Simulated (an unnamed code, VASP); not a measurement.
## One calculation of BaS, two programs

File INCAR:

```
ALGO     = Normal         # electronic algorithm
EDIFF    = 1E-6           # SCF threshold, eV
ENCUT    = 520            # plane-wave cutoff, eV
GGA      = PE             # functional
ISIF     = 2              # what is computed and relaxed
ISMEAR   = 0              # smearing method
LASPH    = True           # aspherical terms in the spheres
LCHARG   = True           # write CHGCAR
LELF     = True           # ELF
LREAL    = False          # projectors in reciprocal space
LVHAR    = True         
LWAVE    = False          # write WAVECAR
NBANDS   = 15             # bands
NELM     = 80             # most SCF steps
PREC     = Accurate       # precision mode
SIGMA    = 0.05           # smearing width, eV
```

File KPOINTS:

```
k-points
0
Gamma
  4 4 4
```

POSCAR

```
BaS
1.0
    0.0000000000      3.1937508250      3.1937508250
    3.1937508250      0.0000000000      3.1937508250
    3.1937508250      3.1937508250      0.0000000000
Ba S
1 1
Direct
    0.5000000000      0.5000000000      0.5000000000
    0.0000000000      0.0000000000      0.0000000000
```

Input for the unnamed code:

```yaml
crystal:
  lattice:
    - [0.0, 3.193750825, 3.193750825]
    - [3.193750825, 0.0, 3.193750825]
    - [3.193750825, 3.193750825, 0.0]
  atoms:
    - { symbol: Ba, position: [0.5, 0.5, 0.5] }
    - { symbol: S, position: [0.0, 0.0, 0.0] }
basis:
  ecutwfc: 420
  ecutrho_ratio: 4
kpoints:
  mp_grid: { grid: [4, 4, 4] }
hamiltonian:
  xc: pbe
scf:
  occupations: { method: gaussian, width: 0.05 }
output:
  forces: true
  stress: true
  eigenvalues: true
  populations: true
  write_density: true
  write_potential: true
  elf: true
  volumetric_format: npy
```

Alike in both runs: task single point; functional PBE; k mesh 4 × 4 × 4; occupations gaussian, width 0.05 eV; no spin polarisation.

|  | VASP | unnamed code |
| --- | --- | --- |
| version | VASP 6.6.1 | unnamed code |
| potentials or method | VASP PAW PBE potentials, release 64 (Ba_sv, S) | scalar-relativistic, plane waves, PAW |
| plane-wave cutoff (eV) | 520 | 420 |
| valence electrons in the cell | 16 | 16 |

The unnamed code gave:

* gap on the k mesh at the Fermi level (eV): 2.20
* least direct gap on the mesh (eV): 2.31
* pressure (GPa): 0.9

Task: Estimate VASP's values.

Result: gap on the k mesh at the Fermi level (eV): 2.10; least direct gap on the mesh (eV): 2.24; pressure (GPa): 1.5.

The k mesh is coarse, so the values compare programs but aren't converged. Spin-orbit coupling is off throughout.

Cost of the runs:

|  | unnamed code | VASP |
| --- | --- | --- |
| wall time | 0.49 s | not given |
| run on | 4 threads | 1 core |
| processor | Arm Neoverse V1 | AMD EPYC 7R13 (Zen 3) |
| launch command | `dft run input.yaml --threads 4 --pin off --max-ram 8192MiB --backend cpu --events-out ev --progress --plain --runs-dir out` | `mpirun -np 1 vasp_std > vasp.out` |

Each time is that of a single run on a host shared with other jobs, which can slow it. A run may also have computed things that aren't shown. The unnamed code was a development build. These times show the scale of the cost.
